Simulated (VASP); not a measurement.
# Al3B2W (P-3m1) in VASP: notebook

Al3B2W is run at these levels: PBE; tasks: relaxation of cell and atoms.

Program: VASP 6.6.1. These are calculated values, not measurements. Logs are shortened: lines on timing, memory, paths and dates and some standing lists are left out, and cuts for length are marked.

## Step 1: The cell of the first run

It takes space group P-3m1 (No. 164, trigonal). The conventional cell has a = 3.720 Å, b = 3.720 Å, c = 7.101 Å, α = 90.00°, β = 90.00°, γ = 120.00°. Al (site symmetry -3m) has 2 Al at 1.78 Å and 6 B at 2.19 Å within 2.4 Å. Al (site symmetry 3m) has 1 W at 1.77 Å and 1 Al at 1.78 Å within 2.4 Å. Within 2.9 Å of B (site symmetry 3m) lie 6 Al at 2.19 to 2.55 Å and 3 B at 2.30 Å. W (site symmetry -3m) has 2 Al at 1.77 Å within 2.4 Å.

The cell was generated, and may not be a known phase.

## Step 2: Relaxation of cell and atoms, PBE

INCAR reads:

```
ALGO     = Normal         # electronic algorithm
EDIFF    = 1E-7           # SCF threshold, eV
EDIFFG   = -0.08          # ionic threshold
ENCUT    = 500            # plane-wave cutoff, eV
GGA      = PE             # functional
GGA_COMPAT= False        
IBRION   = 2              # ionic algorithm
ISIF     = 3              # what is computed and relaxed
ISMEAR   = 0              # smearing method
LASPH    = True           # aspherical terms in the spheres
LCHARG   = False          # write CHGCAR
LREAL    = False          # projectors in reciprocal space
LWAVE    = False          # write WAVECAR
NELM     = 120            # most SCF steps
NELMIN   = 4            
NSW      = 36             # ionic steps
PREC     = Accurate       # precision mode
SIGMA    = 0.2            # smearing width, eV
```

KPOINTS reads:

```
k-points
0
Gamma
  5 5 3
```

POSCAR reads:

```
Al3B2W
1.0
    3.7202512300      0.0000000000      0.0000000000
   -1.8601256100      3.2218320700      0.0000000000
    0.0000000000      0.0000000000      7.1008898100
Al B W
3 2 1
Direct
    0.0000000000      0.0000000000      0.5000000000
    0.0000000000      0.0000000000      0.2494993700
    0.0000000000      0.0000000000      0.7505006300
    0.3333333300      0.6666666700      0.5577232100
    0.6666666700      0.3333333300      0.4422767900
    0.0000000000      0.0000000000      0.0000000000
```

Potentials or basis: VASP PAW PBE potentials, release 64 (Al, B, W_sv).

Launch:

```
$ cat potpaw_PBE.64/Al/POTCAR potpaw_PBE.64/B/POTCAR potpaw_PBE.64/W_sv/POTCAR > POTCAR
$ mpirun -np 1 vasp_std > vasp.out
```

OUTCAR:

```text
EDIFF = 1E-7
   EDIFFG = -0.08
   ENCUT = 500
   GGA = PE
   IBRION = 2
   ISIF = 3
   ISMEAR = 0
   LASPH = True
   LREAL = False
   NELM = 120
   NELMIN = 4
   NSW = 36
   PREC = Accurate

 ion  position               nearest neighbor table
   1  0.000  0.000  0.500-   2 1.78   3 1.78   4 2.19   5 2.19   4 2.19   5 2.19   5 2.19   4 2.19

   2  0.000  0.000  0.249-   6 1.77   1 1.78   5 2.55   5 2.55   5 2.55
   3  0.000  0.000  0.751-   6 1.77   1 1.78   4 2.55   4 2.55   4 2.55
   4  0.333  0.667  0.558-   1 2.19   1 2.19   1 2.19   3 2.55   3 2.55   3 2.55
   5  0.667  0.333  0.442-   1 2.19   1 2.19   1 2.19   2 2.55   2 2.55   2 2.55
   6  0.000  0.000  0.000-   2 1.77   3 1.77

  LATTYP: Found a hexagonal cell.
 ALAT       =     3.7202512300
 C/A-ratio  =     1.9087124420

  Lattice vectors:

 A1 = (   3.7202512300,   0.0000000000,   0.0000000000)
 A2 = (  -1.8601256100,   3.2218320700,   0.0000000000)
 A3 = (   0.0000000000,   0.0000000000,   7.1008898100)

Analysis of symmetry for initial positions (statically):
=====================================================================
 Subroutine PRICEL returns:
 Original cell was already a primitive cell.

 Routine SETGRP: Setting up the symmetry group for a
 hexagonal supercell.

 Subroutine GETGRP returns: Found 12 space group operations
 (whereof 12 operations were pure point group operations)
 out of a pool of 24 trial point group operations.

The static configuration has the point symmetry D_3d.

Analysis of symmetry for dynamics (positions and initial velocities):
=====================================================================
 Subroutine PRICEL returns:
 Original cell was already a primitive cell.

 Routine SETGRP: Setting up the symmetry group for a
 hexagonal supercell.

 Subroutine GETGRP returns: Found 12 space group operations
 (whereof 12 operations were pure point group operations)
 out of a pool of 24 trial point group operations.

The dynamic configuration has the point symmetry D_3d.

 Subroutine INISYM returns: Found 12 space group operations
 (whereof 12 operations are pure point group operations),
 and found     1 'primitive' translations

----------------------------------------------------------------------------------------

                                     Primitive cell

  volume of cell :      85.1114

  direct lattice vectors                    reciprocal lattice vectors
     3.720251230  0.000000000  0.000000000     0.268799051  0.155191204  0.000000000
    -1.860125610  3.221832070  0.000000000     0.000000000  0.310382409  0.000000000
     0.000000000  0.000000000  7.100889810     0.000000000  0.000000000  0.140827421

  length of vectors
     3.720251230  3.720251224  7.100889810     0.310382409  0.310382409  0.140827421

  position of ions in fractional coordinates (direct lattice)
     0.000000000  0.000000000  0.500000000
     0.000000000  0.000000000  0.249499370
     0.000000000  0.000000000  0.750500630
     0.333333330  0.666666670  0.557723210
     0.666666670  0.333333330  0.442276790
     0.000000000  0.000000000  0.000000000

  ion indices of the primitive-cell ions
   primitive index   ion index
                 1           1
                 2           2
                 3           3
                 4           4
                 5           5
                 6           6

----------------------------------------------------------------------------------------

 KPOINTS: k-points

Automatic generation of k-mesh.
 Grid dimensions read from file:
 generate k-points for:    5    5    3

 Generating k-lattice:

  Cartesian coordinates                     Fractional coordinates (reciprocal lattice)
     0.053759810  0.031038241  0.000000000     0.200000000  0.000000000  0.000000000
     0.000000000  0.062076482  0.000000000     0.000000000  0.200000000  0.000000000
     0.000000000  0.000000000  0.046942474     0.000000000  0.000000000  0.333333333

  Length of vectors
     0.062076482  0.062076482  0.046942474

  Shift w.r.t. Gamma in fractional coordinates (k-lattice)
     0.000000000  0.000000000  0.000000000

 Subroutine IBZKPT returns following result:
 ===========================================

 Found     12 irreducible k-points:

 Following reciprocal coordinates:
            Coordinates               Weight
  0.000000  0.000000  0.000000      1.000000
  0.200000  0.000000  0.000000      6.000000
  0.400000  0.000000  0.000000      6.000000
  0.200000  0.200000  0.000000      6.000000
  0.400000  0.200000  0.000000      6.000000
  0.000000  0.000000  0.333333      2.000000
  0.200000  0.000000  0.333333      6.000000
  0.000000  0.200000  0.333333      6.000000
  0.400000  0.000000  0.333333      6.000000
  0.000000  0.400000  0.333333      6.000000
  0.200000  0.200000  0.333333     12.000000
  0.400000  0.200000  0.333333     12.000000
   k-points           NKPTS =     12   k-points in BZ     NKDIM =     12   number of bands    NBANDS=     18
   number of dos      NEDOS =    301   number of ions     NIONS =      6
   total plane-waves  NPLWV =  42336
   dimension x,y,z NGX =    28 NGY =   28 NGZ =   54
   dimension x,y,z NGXF=    56 NGYF=   56 NGZF=  108
   ions per type =               3   2   1
   NGX,Y,Z   is equivalent  to a cutoff of  12.51, 12.51, 12.64 a.u.
   NGXF,Y,Z  is equivalent  to a cutoff of  25.02, 25.02, 25.28 a.u.
 SYSTEM =  unknown system
   PREC   = accura    normal or accurate (medium, high low for compatibility)
   ISTART =      0    job   : 0-new  1-cont  2-samecut
   ICHARG =      2    charge: 1-file 2-atom 10-const
   ISPIN  =      1    spin polarized calculation?
   LNONCOLLINEAR =      F non collinear calculations
   LSORBIT =      F    spin-orbit coupling
   LASPH  =      T    aspherical Exc in radial PAW
   ENCUT  =  500.0 eV  36.75 Ry    6.06 a.u.   6.78  6.78 12.95*2*pi/ulx,y,z
   NELM   =    120;   NELMIN=  4; NELMDL= -5     # of ELM steps
   EDIFF  = 0.1E-06   stopping-criterion for ELM
   LREAL  =      F    real-space projection
   EDIFFG = -.8E-01   stopping-criterion for IOM
   NSW    =     36    number of steps for IOM
   IBRION =      2    ionic relax: 0-MD 1-quasi-New 2-CG
   NFREE  =      1    steps in history (QN), initial steepest desc. (CG)
   ISIF   =      3    stress and relaxation
   ISYM   =      2    0-nonsym 1-usesym 2-fastsym
   POTIM  = 0.5000    time-step for ionic-motion
   TEBEG  =    0.0;   TEEND  =   0.0 temperature during run
   PSTRESS=    0.0 pullay stress
   NELECT =      29.0000    total number of electrons
   NUPDOWN=      -1.0000    fix difference up-down
   EMIN   =  10.00;   EMAX   =-10.00  energy-range for DOS
   EFERMI =   0.00;   METHOD = LEGACY
   ISMEAR =     0;   SIGMA  =   0.20  broadening in eV -4-tet -1-fermi 0-gaus
   EFERMI_NEDOS =   21; number of points for ismear=-14 and -15
   IALGO  =     38    algorithm
   IMIX   =      4    mixing-type and parameters
     AMIX     =   0.40;   BMIX     =  1.00
     AMIX_MAG =   1.60;   BMIX_MAG =  1.00
  volume/ion in A,a.u.               =      14.19        95.73
  Fermi-wavevector in a.u.,A,eV,Ry     =   1.143435  2.160779 17.788853  1.307444
  Thomas-Fermi vector in A             =   2.280130
   LORBIT       =      0    0 simple, 1 ext, 2 COOP (PROOUT), +10 PAW based schemes
   GGA     = PE    functional components
   LHFCALC =     F    Hartree Fock is set to
   AEXX    =    0.0000 exact exchange contribution
   IVDW    =     0    specifies the selected vdW correction
   LEPSILON=     F    determine dielectric tensor
   LRPA    =     F    only Hartree local field effects (RPA)
 conjugate gradient relaxation of ions
 non-spin polarized calculation
 Gauss-broadening in eV      SIGMA  =   0.20
  energy-cutoff  :      500.00
  volume of cell :       85.11
 maximum number of plane-waves:      2185
 NGX is ok and might be reduce to    28
   NGX = 13   NGY = 13   NGZ = 25

--------------------------------------- Ionic step        1  -------------------------------------------

 number of electron      29.0000001 magnetization

 Free energy of the ion-electron system (eV)
  ---------------------------------------------------
  ext. energy  EPLUGINS =         0.00000000
  ---------------------------------------------------
  free energy    TOTEN  =        -8.31293318 eV

  energy without entropy =       -8.23152318  energy(sigma->0) =       -8.27222818

------------------------ aborting loop because EDIFF is reached ----------------------------------------

  FORCE on cell =-STRESS in cart. coord.  units (eV):
  Direction    XX          YY          ZZ          XY          YZ          ZX
  --------------------------------------------------------------------------------------
  -------------------------------------------------------------------------------------
  Total       -9.4472355     -9.4472355    140.0995946     -0.0000000      0.0000000      0.0000000
  in kB     -177.8391531   -177.8391526   2637.2999015     -0.0000003      0.0000000      0.0000000
  external PRESSURE =     760.5405319 kB  Pullay stress =       0.0000000 kB
[... 25 lines left out ...]
  energy  without entropy=       -8.2315231798  energy(sigma->0) =       -8.27222818

--------------------------------------- Ionic step        2  -------------------------------------------

 number of electron      29.0000017 magnetization

 E-fermi :   2.2133     XC(G=0):  -8.3572

 val. band max:        2.2047577564   @ k =   0.4000   0.2000   0.3333
 cond. band min:       2.2346910169   @ k =   0.4000   0.2000   0.0000
 fundamental gap:      0.0299332605
 Fermi energy:         2.2132906284

 k-point     1 :       0.0000    0.0000    0.0000
  band No.  band energies     occupation
      1     -72.8341      2.00000
      2     -37.0122      2.00000
      3     -36.7326      2.00000
      4     -36.7326      2.00000
      5      -8.4509      2.00000
      6      -5.4522      2.00000
[... 10 lines left out ...]
     17       4.2377      0.00000
     18       4.2377      0.00000
[... 302 lines left out ...]
  FREE ENERGIE OF THE ION-ELECTRON SYSTEM (eV)
  ---------------------------------------------------
  free  energy   TOTEN  =       -27.6820618066 eV

  energy  without entropy=      -27.6100154400  energy(sigma->0) =      -27.64603862

 E-fermi :   4.0707     XC(G=0):  -9.4358

 val. band max:        4.0551041846   @ k =   0.4000   0.0000   0.0000
 cond. band min:       4.0792802397   @ k =   0.0000   0.0000   0.3333
 fundamental gap:      0.0241760551
 Fermi energy:         4.0706760337

 k-point     1 :       0.0000    0.0000    0.0000
  band No.  band energies     occupation
      1     -70.6013      2.00000
      2     -34.6953      2.00000
      3     -34.5940      2.00000
      4     -34.5940      2.00000
      5      -7.5752      2.00000
      6      -3.9029      2.00000
[... 10 lines left out ...]
     17       4.9121      0.00000
     18       6.8388      0.00000
[... 214 lines left out ...]
      2     -34.6879      2.00000
      3     -34.6489      2.00000
      4     -34.6232      2.00000
      5      -3.8854      2.00000
      6      -3.8729      2.00000
[... 10 lines left out ...]
     17       4.6876      0.00001
     18       5.6312      0.00000

[... ionic steps 4 to 18 ...]

--------------------------------------- Ionic step       19  -------------------------------------------

 number of electron      29.0000012 magnetization

------------------------ aborting loop because EDIFF is reached ----------------------------------------

  FORCE on cell =-STRESS in cart. coord.  units (eV):
  Direction    XX          YY          ZZ          XY          YZ          ZX
  --------------------------------------------------------------------------------------
  -------------------------------------------------------------------------------------
  Total        0.0827814      0.0827814      0.0537030      0.0000000      0.0000000      0.0000000
  in kB        1.6791609      1.6791609      1.0893271      0.0000000      0.0000000      0.0000000
  external PRESSURE =       1.4825496 kB  Pullay stress =       0.0000000 kB
[... 65 lines left out ...]
  energy  without entropy=      -33.7736879010  energy(sigma->0) =      -33.80299572

--------------------------------------- Ionic step       21  -------------------------------------------

 number of electron      29.0000011 magnetization

 Free energy of the ion-electron system (eV)
  ---------------------------------------------------
  ext. energy  EPLUGINS =         0.00000000
  ---------------------------------------------------
  free energy    TOTEN  =       -33.83645660 eV

  energy without entropy =      -33.77908732  energy(sigma->0) =      -33.80777196

 E-fermi :   8.0393     XC(G=0): -11.2261

 val. band max:        8.0310181635   @ k =   0.4000   0.0000   0.3333
 cond. band min:       8.0549089288   @ k =   0.0000   0.0000   0.0000
 fundamental gap:      0.0238907652
 Fermi energy:         8.0392631350

 k-point     1 :       0.0000    0.0000    0.0000
  band No.  band energies     occupation
      1     -65.8399      2.00000
      2     -30.1798      2.00000
      3     -29.5253      2.00000
      4     -29.5253      2.00000
      5      -4.6235      2.00000
      6      -3.4077      2.00000
[... 10 lines left out ...]
     17      12.0059      0.00000
     18      12.3062      0.00000
[... 262 lines left out ...]
  FREE ENERGIE OF THE ION-ELECTRON SYSTEM (eV)
  ---------------------------------------------------
  free  energy   TOTEN  =       -33.8364566028 eV

  energy  without entropy=      -33.7790873185  energy(sigma->0) =      -33.80777196

 reached required accuracy - stopping structural energy minimisation
```

Wall time 7.8 min (1 thread of Intel Xeon Platinum 8259CL at 2.50GHz (Skylake/Cascade Lake), shared host); peak memory 0.21 GiB.

Results:

| Quantity | Value |
| --- | --- |
| Free energy | -33.8365 eV |
| Relaxed volume | 13.20 Å³/atom |
| Relaxed cell | a = 2.858 Å, b = 2.858 Å, c = 11.198 Å, α = 90.00°, β = 90.00°, γ = 120.00° |
| Space group after relaxing (to 0.1 Å) | P-3m1 (No. 164) |
| Energy gained by relaxing | 4253.9 meV/atom |
| Ionic steps | 21 |
| Pressure after relaxing | -0.4 GPa |
| Largest force after relaxing | 0.076 eV/Å |
| Band gap on the k mesh | zero (an odd number of electrons rules out a gap without spin polarisation) |

Forces on the atoms (eV/Å):
```
Al   0.000  0.000  0.000
Al   0.000  0.000 -0.050
Al   0.000  0.000  0.050
B    0.000  0.000  0.076
B    0.000  0.000 -0.076
W    0.000  0.000  0.000
```

Stress tensor (GPa, compression positive):
```
-0.54  0.00  0.00
 0.00 -0.54  0.00
 0.00  0.00  0.01
```

The path:
```tsv
step	energy change (eV)	largest force (eV/Å)	pressure (GPa)	volume (Å³)
1	0.0000	6.5678	76.05	85.11
2	-15.3186	1.0667	-18.10	154.54
3	-19.3691	2.6064	-11.56	119.30
4	-19.3738	2.7503	-11.22	118.67
5	-21.3119	1.9529	-6.55	100.46
6	-21.4885	2.6880	-1.83	94.23
7	-22.3758	2.7182	2.59	87.54
8	-22.7818	2.6106	14.96	78.71
9	-23.1152	2.4959	14.47	78.33
10	-23.6834	0.4125	14.17	77.18
11	-24.3383	0.2538	7.13	79.49
12	-25.0511	1.1665	-7.25	86.31
13	-25.0665	1.0230	-6.00	85.51
14	-25.2279	0.9139	-5.04	84.09
15	-25.4297	0.9525	-1.92	80.78
16	-25.4353	0.9348	-0.96	80.01
17	-25.4937	0.5457	0.06	79.19
18	-25.5082	0.2921	1.09	78.52
19	-25.5164	0.2475	0.15	78.99
20	-25.5194	0.2035	-0.78	79.47
21	-25.5235	0.0755	-0.36	79.21
```

Final structure:
```
CELL_PARAMETERS angstrom
2.85791 0.00000 0.00000
-1.42895 2.47502 0.00000
0.00000 0.00000 11.19831
ATOMIC_POSITIONS crystal
Al 0.00000 0.00000 0.50000
Al 0.00000 0.00000 0.23475
Al 0.00000 0.00000 0.76525
B 0.33333 0.66667 0.63722
B 0.66667 0.33333 0.36278
W 0.00000 0.00000 0.00000
```

Caveat: the k points lie up to 0.51 Å⁻¹ apart in the final cell, too coarse for converged energies and pressures of a metal; a cell axis changed by over 15 % at a fixed basis, so the end point is rough; spin-orbit coupling is left out, which moves the levels of the heavy elements; the relaxation stopped at a loose force limit of 0.08 eV/Å, so its end isn't a converged minimum.

(Part 1 of 2 ends here.)

The gap in the log of VASP goes by the Fermi energy; the results here count the filled bands.